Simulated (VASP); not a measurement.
A run of VASP 6.6.1:

INCAR

```
SYSTEM = ScGa
  PREC = Accurate
  ENCUT = 520
  EDIFF = 1E-7
  ISMEAR = 1
  SIGMA = 0.25
  LREAL = .False.
  LASPH = .True.
  NELM = 60
  ALGO = Normal
  ISIF = 2
  LWAVE = .False.
  LCHARG = .False.
  GGA = PS
  NBANDS = 32
```

The input KPOINTS:

```
regular mesh
0
Gamma
  6 6 6
  0 0 0
```

The input POSCAR:

```
ScGa
1.0
    2.0110000000     -5.1025000000      0.0000000000
    2.0110000000      5.1025000000      0.0000000000
    0.0000000000      0.0000000000      3.8950000000
Sc Ga
2 2
Direct
    0.8620000000      0.1380000000      0.2500000000
    0.1380000000      0.8620000000      0.7500000000
    0.5830000000      0.4170000000      0.2500000000
    0.4170000000      0.5830000000      0.7500000000
```

Potentials or basis: VASP PAW PBE potentials, release 64 (Sc_sv, Ga_d).

Command:

```sh
$ cat potpaw_PBE.64/Sc_sv/POTCAR potpaw_PBE.64/Ga_d/POTCAR > POTCAR
$ mpirun -np 1 vasp_std > vasp.out
```

Hardware: 1 thread of Intel(R) Xeon(R) 6975P-C (Granite Rapids), with other jobs on the host.

**Question.** Estimate the wall time of this run.

**Answer.** Wall time 99 s on 1 thread of Intel(R) Xeon(R) 6975P-C (Granite Rapids) (shared host), peak memory 0.29 GiB. Counts: scf iterations 15, k points 52.
